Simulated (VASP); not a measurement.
Runs of VASP 6.6.1 on Fe. The structure is that of space group P6_3/mmc (No. 194), or close to it. The cells are those of the table. 

| cell | gap on the mesh (eV) | pressure (GPa) |
| --- | --- | --- |
| a = 2.498, b = 2.498, c = 3.633 Å, angles 90.0, 90.0, 120.0°, 2 atoms | none | 2.5 |
| a = 2.353, b = 2.353, c = 4.093 Å, angles 90.0, 90.0, 120.0°, 2 atoms | none | 2.1 |
| a = 2.286, b = 2.286, c = 4.337 Å, angles 90.0, 90.0, 120.0°, 2 atoms | none | 10.3 |
| a = 2.564, b = 2.564, c = 3.446 Å, angles 90.0, 90.0, 120.0°, 2 atoms | none | (a) |

Alike in all rows: task single point; level PBEsol; potentials or basis VASP PAW PBE potentials, release 64 (Fe); no spin polarisation; k mesh 33 × 33 × 18; cutoff (eV) 520; smearing gaussian 0.15 eV.

**Question.** Estimate the missing entries.

**Answer.** (a) 8.6.

Caveats: the PAW data sets were made with another functional, which shifts forces and pressure a little; the run has no spin polarisation.

A gap of «none» marks levels without a gap at the run's occupations.

Run times: 4 timed runs behind this (PBEsol single point; inputs of 2 atoms) took 1.7 to 2.4 min of wall time each, on one MPI rank of AMD EPYC 9R45 (Zen 5). Launch command: `mpirun -np 1 vasp_std > vasp.out`. The hosts were shared, so the times are rough.
